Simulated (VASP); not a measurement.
# Pd: relaxation of cell and atoms with PBEsol

The system is Pd.

```
Pd
1.0
     2.78621    0.00000    0.00000
    -1.39310    2.41293    0.00000
     0.00000    0.00000    9.09971
Pd
4
Direct
  0.00000 0.00000 0.00000
  0.00000 0.00000 0.50000
  0.33333 0.66667 0.25000
  0.66667 0.33333 0.75000
```

This isn't the form of Pd at room conditions, which is fcc.

```yaml
Program: VASP 6.6.1
Task: relaxation of cell and atoms
Functional: PBEsol
Potentials_or_basis: VASP PAW PBE potentials, release 64 (Pd)
Cutoff: 600 eV
k_mesh: 12 × 12 × 2
Occupations: gaussian, width 0.1 eV
Spin: no spin polarisation
Dipole_correction: no
Further_INCAR_settings: ALGO = Normal; EDIFF = 1e-07; IBRION = 2; EDIFFG = -0.05; NSW = 80; ISIF = 3
```

```yaml
Relaxed_volume: 14.57 Å³/atom
Relaxed_cell: a = 2.740 Å, b = 2.740 Å, c = 8.964 Å, α = 90.00°, β = 90.00°, γ = 120.00°
Space_group_after_relaxing_to_0.1_Å: P6_3/mmc (No. 194)
Energy_gained_by_relaxing: 21.8 meV/atom
Ionic_steps: 3
Pressure_after_relaxing: -0.2 GPa
```

Stress tensor (GPa, compression positive):
```
-0.44  0.00  0.00
 0.00 -0.44  0.00
 0.00  0.00  0.33
```

The path:
| step | energy change (eV) | largest force (eV/Å) | pressure (GPa) | volume (Å³) |
| --- | --- | --- | --- | --- |
| 1 | 0.0000 | 0.0000 | -8.89 | 61.18 |
| 2 | 0.1450 | 0.0000 | 19.04 | 53.97 |
| 3 | -0.0871 | 0.0000 | -0.19 | 58.27 |

Final structure:
```yaml
crystal:
  lattice:
    - [2.73966, 0.00000, 0.00000]
    - [-1.36983, 2.37262, 0.00000]
    - [0.00000, 0.00000, 8.96366]
  atoms:
    - { symbol: Pd, position: [0.00000, 0.00000, 0.00000] }
    - { symbol: Pd, position: [0.00000, 0.00000, 0.50000] }
    - { symbol: Pd, position: [0.33333, 0.66667, 0.25000] }
    - { symbol: Pd, position: [0.66667, 0.33333, 0.75000] }
```

Levels at points of the mesh, in eV from the Fermi level:
| k point | band 17 | band 18 | band 19 | band 20 | band 21 | band 22 | band 23 | band 24 |
| --- | --- | --- | --- | --- | --- | --- | --- | --- |
| (0.00, 0.00, 0.00) | -1.58 | -1.11 | -1.11 | -0.73 | -0.73 | -0.12 | -0.12 | 0.86 |
| (0.50, 0.00, 0.00) | 0.08 | 0.18 | 0.20 | 0.22 | 1.33 | 2.30 | 3.71 | 4.17 |
| (0.00, 0.00, 0.50) | -1.34 | -1.34 | -1.02 | -1.02 | -0.39 | -0.39 | -0.39 | -0.39 |
| (0.50, 0.00, 0.50) | 0.01 | 0.01 | 0.18 | 0.18 | 2.43 | 2.43 | 3.82 | 3.82 |

Run time: 94 s on 1 thread of Intel(R) Xeon(R) 6975P-C (Granite Rapids), on a shared host, peak memory 0.24 GiB.

Caveat: the highest band is partly filled, so the run has too few bands; the PAW data sets were made with another functional, which shifts forces and pressure a little.
